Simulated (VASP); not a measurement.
# Nb (Im-3m) in VASP: a series of runs

Nb is run at these levels: PBEsol; tasks: single point, relaxation of cell and atoms.

All numbers are computed with VASP 6.6.1; they aren't measurements. Logs are shortened: lines on timing, memory, paths and dates and some standing lists are left out, and cuts for length are marked.

## 1. The cell of the first run

Symmetry: Im-3m, No. 229, cubic system. The conventional cell has a = 3.199 Å, b = 3.199 Å, c = 3.199 Å, α = 90.00°, β = 90.00°, γ = 90.00°. Nb (site symmetry m-3m) has 14 Nb at 2.77 to 3.20 Å within 3.7 Å.

## 2. Single point, PBEsol

Contents of INCAR:

```
ALGO     = Normal         # electronic algorithm
EDIFF    = 1E-6           # SCF threshold, eV
ENCUT    = 520            # plane-wave cutoff, eV
GGA      = PS             # functional
ISIF     = 2              # what is computed and relaxed
ISMEAR   = 0              # smearing method
LASPH    = True           # aspherical terms in the spheres
LCHARG   = False          # write CHGCAR
LREAL    = False          # projectors in reciprocal space
LWAVE    = False          # write WAVECAR
NBANDS   = 12             # bands
NELM     = 80             # most SCF steps
PREC     = Accurate       # precision mode
SIGMA    = 0.1            # smearing width, eV
```

Contents of KPOINTS:

```
k-points
0
Gamma
  8 8 8
```

Contents of POSCAR:

```
Nb
1.0
   -1.5997400926      1.5997400926      1.5997400926
    1.5997400926     -1.5997400926      1.5997400926
    1.5997400926      1.5997400926     -1.5997400926
Nb
1
Direct
    0.0000000000      0.0000000000      0.0000000000
```

Potentials or basis: VASP PAW PBE potentials, release 64 (Nb_sv).

Started as:

```sh
> cat potpaw_PBE.64/Nb_sv/POTCAR > POTCAR
> mpirun -np 1 vasp_std > vasp.out
```

OUTCAR:

```text
EDIFF = 1E-6
   ENCUT = 520
   GGA = PS
   ISIF = 2
   ISMEAR = 0
   LASPH = True
   LREAL = False
   NELM = 80
   PREC = Accurate

 ion  position               nearest neighbor table
   1  0.000  0.000  0.000-

  LATTYP: Found a body centered cubic cell.
 ALAT       =     3.1994801852

  Lattice vectors:

 A1 = (  -1.5997400926,   1.5997400926,   1.5997400926)
 A2 = (   1.5997400926,  -1.5997400926,   1.5997400926)
 A3 = (   1.5997400926,   1.5997400926,  -1.5997400926)

Analysis of symmetry for initial positions (statically):
=====================================================================
 Subroutine PRICEL returns:
 Original cell was already a primitive cell.

 Routine SETGRP: Setting up the symmetry group for a
 body centered cubic supercell.

 Subroutine GETGRP returns: Found 48 space group operations
[... 9 lines left out ...]

 Routine SETGRP: Setting up the symmetry group for a
 body centered cubic supercell.

 Subroutine GETGRP returns: Found 48 space group operations
[... 11 lines left out ...]
                                     Primitive cell

  volume of cell :      16.3760

  direct lattice vectors                    reciprocal lattice vectors
    -1.599740093  1.599740093  1.599740093     0.000000000  0.312550771  0.312550771
     1.599740093 -1.599740093  1.599740093     0.312550771  0.000000000  0.312550771
     1.599740093  1.599740093 -1.599740093     0.312550771  0.312550771  0.000000000

  length of vectors
     2.770831119  2.770831119  2.770831119     0.442013540  0.442013540  0.442013540

  position of ions in fractional coordinates (direct lattice)
     0.000000000  0.000000000  0.000000000

  ion indices of the primitive-cell ions
   primitive index   ion index
                 1           1

----------------------------------------------------------------------------------------

 KPOINTS: k-points

Automatic generation of k-mesh.
 Grid dimensions read from file:
 generate k-points for:    8    8    8

 Generating k-lattice:

  Cartesian coordinates                     Fractional coordinates (reciprocal lattice)
     0.000000000  0.039068846  0.039068846     0.125000000  0.000000000  0.000000000
     0.039068846  0.000000000  0.039068846     0.000000000  0.125000000  0.000000000
     0.039068846  0.039068846  0.000000000     0.000000000  0.000000000  0.125000000

  Length of vectors
     0.055251692  0.055251692  0.055251692
[... 52 lines left out ...]
   ENCUT  =  520.0 eV  38.22 Ry    6.18 a.u.   5.15  5.15  5.15*2*pi/ulx,y,z
   NELM   =     80;   NELMIN=  2; NELMDL= -5     # of ELM steps
   EDIFF  = 0.1E-05   stopping-criterion for ELM
   LREAL  =      F    real-space projection
   EDIFFG = 0.1E-04   stopping-criterion for IOM
   NSW    =      0    number of steps for IOM
   IBRION =     -1    ionic relax: 0-MD 1-quasi-New 2-CG
   NFREE  =      0    steps in history (QN), initial steepest desc. (CG)
   ISIF   =      2    stress and relaxation
   ISYM   =      2    0-nonsym 1-usesym 2-fastsym
   POTIM  = 0.5000    time-step for ionic-motion
   TEBEG  =    0.0;   TEEND  =   0.0 temperature during run
   PSTRESS=    0.0 pullay stress
   NELECT =      13.0000    total number of electrons
   NUPDOWN=      -1.0000    fix difference up-down
   EMIN   =  10.00;   EMAX   =-10.00  energy-range for DOS
   EFERMI =   0.00;   METHOD = LEGACY
   ISMEAR =     0;   SIGMA  =   0.10  broadening in eV -4-tet -1-fermi 0-gaus
   EFERMI_NEDOS =   21; number of points for ismear=-14 and -15
   IALGO  =     38    algorithm
   IMIX   =      4    mixing-type and parameters
     AMIX     =   0.40;   BMIX     =  1.00
     AMIX_MAG =   1.60;   BMIX_MAG =  1.00
  volume/ion in A,a.u.               =      16.38       110.51
  Fermi-wavevector in a.u.,A,eV,Ry     =   1.515839  2.864521 31.263046  2.297769
  Thomas-Fermi vector in A             =   2.625309
   LORBIT       =      0    0 simple, 1 ext, 2 COOP (PROOUT), +10 PAW based schemes
   GGA     = PS    functional components
   LHFCALC =     F    Hartree Fock is set to
   AEXX    =    0.0000 exact exchange contribution
   IVDW    =     0    specifies the selected vdW correction
   LEPSILON=     F    determine dielectric tensor
   LRPA    =     F    only Hartree local field effects (RPA)
 non-spin polarized calculation
 Gauss-broadening in eV      SIGMA  =   0.10
  energy-cutoff  :      520.00
  volume of cell :       16.38
 maximum number of plane-waves:       466
 NGX is ok and might be reduce to    24
   NGX = 11   NGY = 11   NGZ = 11

 number of electron      12.9999999 magnetization

 Free energy of the ion-electron system (eV)
  ---------------------------------------------------
  ext. energy  EPLUGINS =         0.00000000
  ---------------------------------------------------
  free energy    TOTEN  =       -10.92684489 eV

  energy without entropy =      -10.91949863  energy(sigma->0) =      -10.92317176

 E-fermi :  12.2896     XC(G=0): -13.1357

 val. band max:       12.2141085449   @ k =  -0.3750   0.3750   0.1250
 cond. band min:      12.2924428306   @ k =   0.2500   0.0000   0.0000
 fundamental gap:      0.0783342858
 Fermi energy:        12.2896171242

 k-point     1 :       0.0000    0.0000    0.0000
  band No.  band energies     occupation
      1     -41.7889      2.00000
      2     -16.8603      2.00000
      3     -16.8603      2.00000
      4     -16.8603      2.00000
      5       6.2996      2.00000
      6      12.7274      0.00000
      7      12.7274      0.00000
      8      12.7274      0.00000
      9      15.9706      0.00000
     10      15.9706      0.00000
     11      26.8843      0.00000
     12      26.8843      0.00000
[... 331 lines left out ...]
 k-point    24 :      -0.3750    0.3750    0.2500
  band No.  band energies     occupation
      1     -41.3518      2.00000
      2     -18.2152      2.00000
      3     -17.6836      2.00000
      4     -17.5279      2.00000
      5       9.6956      2.00000
      6      10.3217      2.00000
      7      13.4156      0.00000
      8      14.2665      0.00000
      9      17.3879      0.00000
     10      19.0017      0.00000
     11      27.4527      0.00000
     12      29.5198      0.00000

 [... further k-points ...]
[... 5 lines left out ...]
  --------------------------------------------------------------------------------------
  -------------------------------------------------------------------------------------
  Total        1.5374994      1.5374994      1.5374994      0.0000000     -0.0000000      0.0000000
  in kB      150.4240463    150.4240463    150.4240463      0.0000000     -0.0000000      0.0000000
  external PRESSURE =     150.4240463 kB  Pullay stress =       0.0000000 kB

 VOLUME and BASIS-vectors are now :
 -----------------------------------------------------------------------------
  energy-cutoff  :      520.00
  volume of cell :       16.38
      direct lattice vectors                 reciprocal lattice vectors
    -1.599740093  1.599740093  1.599740093     0.000000000  0.312550771  0.312550771
     1.599740093 -1.599740093  1.599740093     0.312550771  0.000000000  0.312550771
     1.599740093  1.599740093 -1.599740093     0.312550771  0.312550771  0.000000000

 POSITION                                       TOTAL-FORCE (eV/Angst)
 -----------------------------------------------------------------------------------
      0.00000      0.00000      0.00000         0.000000      0.000000     -0.000000
 -----------------------------------------------------------------------------------
    total drift:                               -0.000000      0.000000      0.000000

  FREE ENERGIE OF THE ION-ELECTRON SYSTEM (eV)
  ---------------------------------------------------
  free  energy   TOTEN  =       -10.9268448907 eV

  energy  without entropy=      -10.9194986348  energy(sigma->0) =      -10.92317176
```

OSZICAR:

```text
N       E                     dE             d eps       ncg     rms          rms(c)
DAV:   1     0.116298048011E+03    0.11630E+03   -0.73713E+03   696   0.111E+03
DAV:   2    -0.665630905454E+01   -0.12295E+03   -0.11859E+03   728   0.391E+02
DAV:   3    -0.110539360182E+02   -0.43976E+01   -0.41553E+01   972   0.655E+01
DAV:   4    -0.113343197498E+02   -0.28038E+00   -0.27923E+00   996   0.157E+01
DAV:   5    -0.113442652207E+02   -0.99455E-02   -0.99402E-02  1012   0.250E+00    0.850E+00
DAV:   6    -0.109673505149E+02    0.37691E+00   -0.57443E-01  1116   0.972E+00    0.311E+00
DAV:   7    -0.109210562166E+02    0.46294E-01   -0.18720E-01  1124   0.551E+00    0.992E-01
DAV:   8    -0.109267511953E+02   -0.56950E-02   -0.14461E-02   816   0.159E+00    0.291E-02
DAV:   9    -0.109268277814E+02   -0.76586E-04   -0.98520E-04  1100   0.281E-01    0.446E-02
DAV:  10    -0.109268493618E+02   -0.21580E-04   -0.40245E-05   832   0.752E-02    0.177E-02
DAV:  11    -0.109268451133E+02    0.42485E-05   -0.89277E-06   972   0.449E-02    0.242E-03
DAV:  12    -0.109268448907E+02    0.22260E-06   -0.24281E-07   524   0.655E-03
   1 F= -.10926845E+02 E0= -.10923172E+02  d E =-.734626E-02
```

Run time: 6.1 s. Hardware: 1 thread of AMD EPYC 7R13 (Zen 3), shared host; peak memory 0.1 GiB.

What came out:

```yaml
Free_energy: -10.9268 eV
Pressure: 15.0 GPa
```

Levels at points of the mesh, in eV from the Fermi level:
| k point | band 3 | band 4 | band 5 | band 6 | band 7 | band 8 | band 9 | band 10 |
| --- | --- | --- | --- | --- | --- | --- | --- | --- |
| (0.00, 0.00, 0.00) | -29.15 | -29.15 | -5.99 | 0.44 | 0.44 | 0.44 | 3.68 | 3.68 |
| (0.50, 0.00, 0.00) | -29.72 | -29.17 | -4.03 | -1.86 | 2.94 | 3.78 | 4.55 | 7.34 |
| (0.50, 0.50, 0.50) | -30.38 | -30.38 | -4.20 | -4.20 | 6.43 | 6.43 | 6.43 | 10.04 |

Caveat: the PAW data sets were made with another functional, which shifts forces and pressure a little.

[end of part 1 of 2]
